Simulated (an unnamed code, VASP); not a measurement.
## ScB2Sb3: VASP beside the unnamed code

File INCAR:

```
SYSTEM = ScB2Sb3
ALGO = Normal
EDIFF = 1E-6
EDIFFG = -0.01
ENCUT = 600
GGA = PE
IBRION = 2
ISIF = 3
ISMEAR = 0
LASPH = .True.
LCHARG = .False.
LREAL = .False.
LWAVE = .False.
NELM = 80
NSW = 100
PREC = Accurate
SIGMA = 0.1
```

File KPOINTS:

```
k-points
0
Gamma
  12 12 4
  0 0 0
```

POSCAR

```
ScB2Sb3
1.0
    3.3809127423      0.0000000000      0.0000000000
    0.0000000000      3.3809127423      0.0000000000
    0.0000000000      0.0000000000     10.2493851557
Sc B Sb
1 2 3
Direct
    0.5000000000      0.5000000000      0.1262651474
    0.0000000000      0.0000000000      0.9679952406
    0.5000000000      0.5000000000      0.6386296066
    0.0000000000      0.0000000000      0.5936840656
    0.0000000000      0.0000000000      0.3114270889
    0.5000000000      0.5000000000      0.8619978109
```

Input for the unnamed code:

```yaml
crystal:
  lattice:
    - [3.3809127423, 0.0, 0.0]
    - [0.0, 3.3809127423, 0.0]
    - [0.0, 0.0, 10.2493851557]
  atoms:
    - { symbol: Sc, position: [0.5, 0.5, 0.1262651474] }
    - { symbol: B, position: [0.0, 0.0, 0.9679952406] }
    - { symbol: B, position: [0.5, 0.5, 0.6386296066] }
    - { symbol: Sb, position: [0.0, 0.0, 0.5936840656] }
    - { symbol: Sb, position: [0.0, 0.0, 0.3114270889] }
    - { symbol: Sb, position: [0.5, 0.5, 0.8619978109] }
basis:
  ecutwfc: 420
kpoints:
  mp_grid: { grid: [12, 12, 4] }
hamiltonian:
  xc: pbe
scf:
  occupations: { method: gaussian, width: 0.1 }
output:
  forces: true
  stress: true
  eigenvalues: true
relax:
  adjacent_minimum: "off"
  f_tol: 0.01
  max_steps: 80
  cell: { stress_tol: 0.05 }
```

Change from the starting cell: species swapped into the Zr3TiCu2 type (P4mm, No. 99).

Alike in both runs: task relaxation of cell and atoms; functional PBE; k mesh 12 × 12 × 4; occupations gaussian, width 0.1 eV; no spin polarisation.

```csv
,VASP,unnamed code
version,VASP 6.6.1,unnamed code
potentials or method,"VASP PAW PBE potentials, release 64 (Sc_sv, B, Sb)","scalar-relativistic, plane waves, PAW"
plane-wave cutoff (eV),600,420
valence electrons in the cell,32,62
```

```csv
,VASP,unnamed code,unnamed code less VASP
"gap on the k mesh at the Fermi level, each at its own relaxed structure (eV)",none,none,-
relaxed volume (Å³/atom),19.61,19.57,-0.035
relaxed length of the cell vector where the two differ most in proportion (Å),10.361,10.351,-0.0100
```

A gap of «none» marks a metal or a gap that the smearing closes. VASP's potentials hold 32 valence electrons a cell and the unnamed code's 62, so a difference there can come from the potentials and not from the codes.

Spin-orbit coupling is off throughout.

How long it took:

|  | VASP | unnamed code |
| --- | --- | --- |
| wall time | not given | 204 s |
| run on | 1 core | 1 thread |
| processor | Intel Xeon 6975P-C (Granite Rapids) | Intel Xeon at 2.7 GHz |
| launch command | `mpirun -np 1 vasp_std > vasp.out` | `dft run input.yaml --threads 1 --pin off --max-ram 2560MiB --backend cpu --events-out ev --progress --plain --runs-dir out` |

Each time is that of a single run on a host shared with other jobs, which can slow it. The unnamed code's time covers its whole relaxation, of 6 steps. The unnamed code was a development build.
